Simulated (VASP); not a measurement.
# BAs (R3m) in VASP: further runs

Runs on BAs. Level: r2SCAN. Tasks: single point.

Everything below comes from runs of VASP 6.6.1. Logs are shortened: lines on timing, memory, paths and dates and some standing lists are left out, and cuts for length are marked.

## (1) The cell of the first run

Symmetry: R3m, No. 160, trigonal system. The conventional cell has a = 3.315 Å, b = 3.315 Å, c = 8.322 Å, α = 90.00°, β = 90.00°, γ = 120.00°. B (site symmetry 3m) has 4 As at 2.04 to 2.07 Å within 2.7 Å. Within 2.7 Å of As (site symmetry 3m) lie 4 B at 2.04 to 2.07 Å.

## (2) Single point, r2SCAN (epitaxial 111 strain -2.0%)

The input, POSCAR:

```
BAs
1.0
    0.0389016854      2.3829319374      2.3829319374
    2.3829319374      0.0389016854      2.3829319374
    2.3829319374      2.3829319374      0.0389016854
B As
1 1
Direct
    0.0007143549      0.0007143549      0.0007143549
    0.2492856451      0.2492856451      0.2492856451
```

The input, INCAR.step1:

```
SYSTEM = BAs
ALGO     = Normal         ! electronic algorithm
EDIFF    = 1E-4           ! SCF threshold, eV
ENCUT    = 520            ! plane-wave cutoff, eV
GGA      = PE             ! functional
ISMEAR   = 0              ! smearing method
LASPH    = .True.         ! aspherical terms in the spheres
LCHARG   = .False.        ! write CHGCAR
LREAL    = .False.        ! projectors in reciprocal space
LWAVE    = .True.         ! write WAVECAR
NBANDS   = 11             ! bands
NELM     = 100            ! most SCF steps
PREC     = Accurate       ! precision mode
SIGMA    = 0.01           ! smearing width, eV
```

The input, INCAR.step2:

```
SYSTEM = BAs
ALGO     = Normal         ! electronic algorithm
EDIFF    = 1E-6           ! SCF threshold, eV
ENCUT    = 520            ! plane-wave cutoff, eV
ISIF     = 2              ! what is computed and relaxed
ISMEAR   = 0              ! smearing method
ISTART   = 1            
LASPH    = .True.         ! aspherical terms in the spheres
LCHARG   = .False.        ! write CHGCAR
LMIXTAU  = .True.       
LREAL    = .False.        ! projectors in reciprocal space
LWAVE    = .False.        ! write WAVECAR
METAGGA  = R2SCAN         ! meta-GGA
NBANDS   = 11             ! bands
NELM     = 100            ! most SCF steps
PREC     = Accurate       ! precision mode
SIGMA    = 0.01           ! smearing width, eV
```

The input, KPOINTS:

```
k-points
0
Gamma
  10 10 10
  0 0 0
```

Potentials or basis: VASP PAW PBE potentials, release 64 (B, As).

Started as:

```
$ cat potpaw_PBE.64/B/POTCAR potpaw_PBE.64/As/POTCAR > POTCAR
$ cp INCAR.step1 INCAR
$ mpirun -np 1 vasp_std > vasp.out
$ cp INCAR.step2 INCAR
$ mpirun -np 1 vasp_std > vasp.out
```

OUTCAR:

```text
SYSTEM = BAs
   EDIFF = 1E-6
   ENCUT = 520
   ISIF = 2
   ISMEAR = 0
   ISTART = 1
   LASPH = .True.
   LREAL = .False.
   METAGGA = R2SCAN
   NELM = 100
   PREC = Accurate

 ion  position               nearest neighbor table
   1  0.001  0.001  0.001-   2 2.04   2 2.04   2 2.04   2 2.07
   2  0.249  0.249  0.249-   1 2.04   1 2.04   1 2.04   1 2.07

  LATTYP: Found a trigonal (rhomboedric) cell.
 ALAT       =     3.3701991896
 COS(alpha) =     0.5162563412

  Lattice vectors:

 A1 = (   0.0389016854,   2.3829319374,   2.3829319374)
 A2 = (   2.3829319374,   0.0389016854,   2.3829319374)
 A3 = (   2.3829319374,   2.3829319374,   0.0389016854)

Analysis of symmetry for initial positions (statically):
=====================================================================
 Subroutine PRICEL returns:
 Original cell was already a primitive cell.

 Routine SETGRP: Setting up the symmetry group for a
 trigonal (rhombohedral) supercell.

 Subroutine GETGRP returns: Found  6 space group operations
 (whereof  6 operations were pure point group operations)
 out of a pool of 12 trial point group operations.

The static configuration has the point symmetry C_3v.

Analysis of symmetry for dynamics (positions and initial velocities):
=====================================================================
 Subroutine PRICEL returns:
 Original cell was already a primitive cell.

 Routine SETGRP: Setting up the symmetry group for a
 trigonal (rhombohedral) supercell.

 Subroutine GETGRP returns: Found  6 space group operations
 (whereof  6 operations were pure point group operations)
 out of a pool of 12 trial point group operations.

The dynamic configuration has the point symmetry C_3v.

 Subroutine INISYM returns: Found  6 space group operations
 (whereof  6 operations are pure point group operations),
 and found     1 'primitive' translations

----------------------------------------------------------------------------------------

                                     Primitive cell

  volume of cell :      26.3997

  direct lattice vectors                    reciprocal lattice vectors
     0.038901685  2.382931937  2.382931937    -0.215034870  0.211580785  0.211580785
     2.382931937  0.038901685  2.382931937     0.211580785 -0.215034870  0.211580785
     2.382931937  2.382931937  0.038901685     0.211580785  0.211580785 -0.215034870

  length of vectors
     3.370199190  3.370199190  3.370199190     0.368473679  0.368473679  0.368473679

  position of ions in fractional coordinates (direct lattice)
     0.000714355  0.000714355  0.000714355
     0.249285645  0.249285645  0.249285645

  ion indices of the primitive-cell ions
   primitive index   ion index
                 1           1
                 2           2

----------------------------------------------------------------------------------------

 KPOINTS: k-points

Automatic generation of k-mesh.
 Grid dimensions read from file:
 generate k-points for:   10   10   10

 Generating k-lattice:

  Cartesian coordinates                     Fractional coordinates (reciprocal lattice)
    -0.021503487  0.021158078  0.021158078     0.100000000  0.000000000 -0.000000000
     0.021158078 -0.021503487  0.021158078     0.000000000  0.100000000 -0.000000000
     0.021158078  0.021158078 -0.021503487     0.000000000  0.000000000  0.100000000

  Length of vectors
     0.036847368  0.036847368  0.036847368

  Shift w.r.t. Gamma in fractional coordinates (k-lattice)
     0.000000000  0.000000000  0.000000000

 Subroutine IBZKPT returns following result:
 ===========================================

 Found    116 irreducible k-points:

 Following reciprocal coordinates:
            Coordinates               Weight
  0.000000  0.000000  0.000000      1.000000
  0.100000  0.000000  0.000000      6.000000
  0.200000  0.000000  0.000000      6.000000
  0.300000  0.000000  0.000000      6.000000
  0.400000  0.000000 -0.000000      6.000000
  0.500000  0.000000  0.000000      3.000000
[... 16 lines left out ...]
  0.300000  0.300000 -0.000000      6.000000
  0.400000  0.300000  0.000000     12.000000
 [... further k-points ...]
   k-points           NKPTS =    116   k-points in BZ     NKDIM =    116   number of bands    NBANDS=     11
   number of dos      NEDOS =    301   number of ions     NIONS =      2
   total plane-waves  NPLWV =  21952
   dimension x,y,z NGX =    28 NGY =   28 NGZ =   28
   dimension x,y,z NGXF=    56 NGYF=   56 NGZF=   56
   ions per type =               1   1
   NGX,Y,Z   is equivalent  to a cutoff of  13.81, 13.81, 13.81 a.u.
   NGXF,Y,Z  is equivalent  to a cutoff of  27.62, 27.62, 27.62 a.u.
 SYSTEM =  BAs
   PREC   = accura    normal or accurate (medium, high low for compatibility)
   ISTART =      1    job   : 0-new  1-cont  2-samecut
   ICHARG =      0    charge: 1-file 2-atom 10-const
   ISPIN  =      1    spin polarized calculation?
   LNONCOLLINEAR =      F non collinear calculations
   LSORBIT =      F    spin-orbit coupling
   LASPH  =      T    aspherical Exc in radial PAW
   ENCUT  =  520.0 eV  38.22 Ry    6.18 a.u.   6.27  6.27  6.27*2*pi/ulx,y,z
   NELM   =    100;   NELMIN=  2; NELMDL=  0     # of ELM steps
   EDIFF  = 0.1E-05   stopping-criterion for ELM
   LREAL  =      F    real-space projection
   EDIFFG = 0.1E-04   stopping-criterion for IOM
   NSW    =      0    number of steps for IOM
   IBRION =     -1    ionic relax: 0-MD 1-quasi-New 2-CG
   NFREE  =      0    steps in history (QN), initial steepest desc. (CG)
   ISIF   =      2    stress and relaxation
   ISYM   =      2    0-nonsym 1-usesym 2-fastsym
   POTIM  = 0.5000    time-step for ionic-motion
   TEBEG  =    0.0;   TEEND  =   0.0 temperature during run
   PSTRESS=    0.0 pullay stress
   NELECT =       8.0000    total number of electrons
   NUPDOWN=      -1.0000    fix difference up-down
   EMIN   =  10.00;   EMAX   =-10.00  energy-range for DOS
   EFERMI =   0.00;   METHOD = LEGACY
   ISMEAR =     0;   SIGMA  =   0.01  broadening in eV -4-tet -1-fermi 0-gaus
   EFERMI_NEDOS =   21; number of points for ismear=-14 and -15
   IALGO  =     38    algorithm
   IMIX   =      4    mixing-type and parameters
     AMIX     =   0.40;   BMIX     =  1.00
     AMIX_MAG =   1.60;   BMIX_MAG =  1.00
  volume/ion in A,a.u.               =      13.20        89.08
  Fermi-wavevector in a.u.,A,eV,Ry     =   1.099610  2.077961 16.451373  1.209142
  Thomas-Fermi vector in A             =   2.236007
   LORBIT       =      0    0 simple, 1 ext, 2 COOP (PROOUT), +10 PAW based schemes
   METAGGA = R2SCAN    functional components
   LHFCALC =     F    Hartree Fock is set to
   AEXX    =    0.0000 exact exchange contribution
   IVDW    =     0    specifies the selected vdW correction
   LEPSILON=     F    determine dielectric tensor
   LRPA    =     F    only Hartree local field effects (RPA)
 non-spin polarized calculation
 Gauss-broadening in eV      SIGMA  =   0.01
  energy-cutoff  :      520.00
  volume of cell :       26.40
 maximum number of plane-waves:       725
 NGX is ok and might be reduce to    28
   NGX = 13   NGY = 13   NGZ = 13

 number of electron       8.0000000 magnetization

 Free energy of the ion-electron system (eV)
  ---------------------------------------------------
  ext. energy  EPLUGINS =         0.00000000
  ---------------------------------------------------
  free energy    TOTEN  =       -22.22667005 eV

  energy without entropy =      -22.22667005  energy(sigma->0) =      -22.22667005

 E-fermi :   6.5604     XC(G=0): -11.2780

 val. band max:        6.4602906975   @ k =   0.0000   0.0000   0.0000
 cond. band min:       7.6950801397   @ k =   0.4000   0.4000   0.0000
 fundamental gap:      1.2347894422
 Fermi energy:         6.5603963175

 k-point     1 :       0.0000    0.0000    0.0000
  band No.  band energies     occupation
      1     -10.0815      2.00000
      2       6.2291      2.00000
      3       6.4603      2.00000
      4       6.4603      2.00000
      5       9.5422      0.00000
      6      10.0028      0.00000
      7      10.0028      0.00000
      8      12.0316      0.00000
      9      16.9567      0.00000
     10      19.9561      0.00000
     11      19.9561      0.00000

 k-point     2 :       0.1000    0.0000    0.0000
  band No.  band energies     occupation
      1      -9.9015      2.00000
      2       4.9675      2.00000
      3       5.9184      2.00000
      4       6.1119      2.00000
      5       9.9108      0.00000
      6      10.2922      0.00000
      7      10.4462      0.00000
      8      12.8732      0.00000
      9      17.6506      0.00000
     10      18.8117      0.00000
     11      18.9442      0.00000

 k-point     3 :       0.2000    0.0000    0.0000
  band No.  band energies     occupation
      1      -9.3695      2.00000
      2       2.4282      2.00000
      3       5.2906      2.00000
      4       5.4535      2.00000
      5       9.9279      0.00000
      6      10.9307      0.00000
      7      11.2176      0.00000
      8      14.4859      0.00000
      9      17.9465      0.00000
     10      18.2742      0.00000
     11      18.6442      0.00000
[... 267 lines left out ...]
 k-point    23 :       0.3000    0.3000   -0.0000
  band No.  band energies     occupation
      1      -8.0019      2.00000
      2       0.8286      2.00000
      3       2.7715      2.00000
      4       3.0278      2.00000
      5       7.9422      0.00000
      6      10.4012      0.00000
      7      15.5357      0.00000
      8      15.5914      0.00000
      9      18.5268      0.00000
     10      22.2662      0.00000
     11      22.8022      0.00000

 k-point    24 :       0.4000    0.3000    0.0000
  band No.  band energies     occupation
      1      -7.1992      2.00000
      2      -0.5137      2.00000
      3       2.1430      2.00000
      4       2.4505      2.00000
      5       8.1985      0.00000
      6      10.2160      0.00000
      7      15.9461      0.00000
      8      16.2987      0.00000
      9      19.6337      0.00000
     10      23.1335      0.00000
     11      23.6047      0.00000

 [... further k-points ...]

------------------------ aborting loop because EDIFF is reached ----------------------------------------

  FORCE on cell =-STRESS in cart. coord.  units (eV):
  Direction    XX          YY          ZZ          XY          YZ          ZX
  --------------------------------------------------------------------------------------
  -------------------------------------------------------------------------------------
  Total        0.9687341      0.9687341      0.9687341     -0.4616755     -0.4616755     -0.4616755
  in kB       58.7917739     58.7917739     58.7917739    -28.0187511    -28.0187511    -28.0187511
  external PRESSURE =      58.7917739 kB  Pullay stress =       0.0000000 kB

 VOLUME and BASIS-vectors are now :
 -----------------------------------------------------------------------------
  energy-cutoff  :      520.00
  volume of cell :       26.40
      direct lattice vectors                 reciprocal lattice vectors
     0.038901685  2.382931937  2.382931937    -0.215034870  0.211580785  0.211580785
     2.382931937  0.038901685  2.382931937     0.211580785 -0.215034870  0.211580785
     2.382931937  2.382931937  0.038901685     0.211580785  0.211580785 -0.215034870

 POSITION                                       TOTAL-FORCE (eV/Angst)
 -----------------------------------------------------------------------------------
      0.00343      0.00343      0.00343         0.003741      0.003741      0.003741
      1.19776      1.19776      1.19776        -0.003741     -0.003741     -0.003741
 -----------------------------------------------------------------------------------
    total drift:                               -0.000069     -0.000069     -0.000069

  FREE ENERGIE OF THE ION-ELECTRON SYSTEM (eV)
  ---------------------------------------------------
  free  energy   TOTEN  =       -22.2266700464 eV

  energy  without entropy=      -22.2266700464  energy(sigma->0) =      -22.22667005
```

It took 76 s on 1 thread of Intel Xeon 6975P-C (Granite Rapids), shared host; peak memory 0.18 GiB.

Results:

```yaml
Free_energy: -22.2267 eV
Pressure: 5.9 GPa
Largest_force: 0.006 eV/Å
Band_gap_on_the_k_mesh: 1.23 eV (least direct gap 3.08 eV)
```

Forces on the atoms (eV/Å):
```
B    0.004  0.004  0.004
As  -0.004 -0.004 -0.004
```

Stress tensor (GPa, compression positive):
```
 5.88 -2.80 -2.80
-2.80  5.88 -2.80
-2.80 -2.80  5.88
```

Caveat: the cell differs from its parent crystal (epitaxial 111 strain -2.0%); the cell stands under pressure; the PAW data sets were made with another functional, which shifts forces and pressure a little.

(Part 1 of 2 ends here.)
